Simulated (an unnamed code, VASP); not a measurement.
## One calculation of Ba, two programs

File INCAR:

```
  PREC = Accurate
  ENCUT = 520
  EDIFF = 1E-6
  ISMEAR = -1
  SIGMA = 0.1
  LREAL = F
  LASPH = T
  NELM = 150
  ALGO = Normal
  ISIF = 2
  LWAVE = F
  LCHARG = F
  LNONCOLLINEAR = T
  MAGMOM = 0.354 0.354 0
  LORBIT = 11
  GGA = RP
  IVDW = 12
  NBANDS = 21
```

KPOINTS

```
regular mesh
0
Gamma
  6 6 6
```

Contents of POSCAR:

```
Ba
1.0
   -2.4726242257      2.4726242257      2.4726242257
    2.4726242257     -2.4726242257      2.4726242257
    2.4726242257      2.4726242257     -2.4726242257
Ba
1
Direct
    0.0000000000      0.0000000000      0.0000000000
```

input.yaml

```yaml
crystal:
  lattice:
    - [-2.4726242257, 2.4726242257, 2.4726242257]
    - [2.4726242257, -2.4726242257, 2.4726242257]
    - [2.4726242257, 2.4726242257, -2.4726242257]
  atoms:
    - { symbol: Ba, position: [0.0, 0.0, 0.0], spin: 0.501, spin_axis: [0.707107, 0.707107, 0.0] }
kpoints:
  mp_grid: { grid: [6, 6, 6] }
scf:
  occupations: { method: fermi_dirac, width: 0.1 }
hamiltonian:
  xc: rpbe
  dispersion: d3bj
  pseudopotentials: { kind: all_electron, lapw: { basis_error: 0.002 } }
magnetization:
  noncollinear: true
output:
  forces: true
  stress: true
  eigenvalues: true
```

Change from the starting cell: volume scaled by 0.96.

Alike in both runs: task single point; functional RPBE; dispersion D3(BJ); k mesh 6 × 6 × 6; occupations fermi-dirac, width 0.1 eV; non-collinear spin.

|  | VASP | unnamed code |
| --- | --- | --- |
| version | VASP 6.6.1 | unnamed code |
| potentials or method | VASP PAW PBE potentials, release 64 (Ba_sv), cutoff 520 eV | all-electron LAPW, scalar-relativistic |

The unnamed code gave:

- gap on the k mesh at the Fermi level (eV): none
- pressure (GPa): -5.9
- net moment per atom (μB): 0.00

Q: Estimate VASP's values.

A: gap on the k mesh at the Fermi level (eV): none; pressure (GPa): -5.8; net moment per atom (μB): 0.00.

VASP's potentials were made for PBE, not for RPBE. A gap of «none» marks a metal or a gap that the smearing closes. The unnamed code ran all-electron here, and VASP with PAW potentials.

Spin-orbit coupling is off throughout. Noted on the unnamed code's run: the k mesh is thin for a metal, which can move the energy by tens of meV per atom.

Run times:

- unnamed code: 8.3 s of wall time on 1 thread of an Intel Xeon Platinum 8488C (Sapphire Rapids), started by `dft run input.yaml --threads 1 --pin off --max-ram 2560MiB --backend cpu --events-out ev --progress --plain --runs-dir out`.

Each run was timed once on a shared host, so it is rough. A run may also have computed things that aren't shown. The unnamed code was a development build. These times show the scale of the cost.
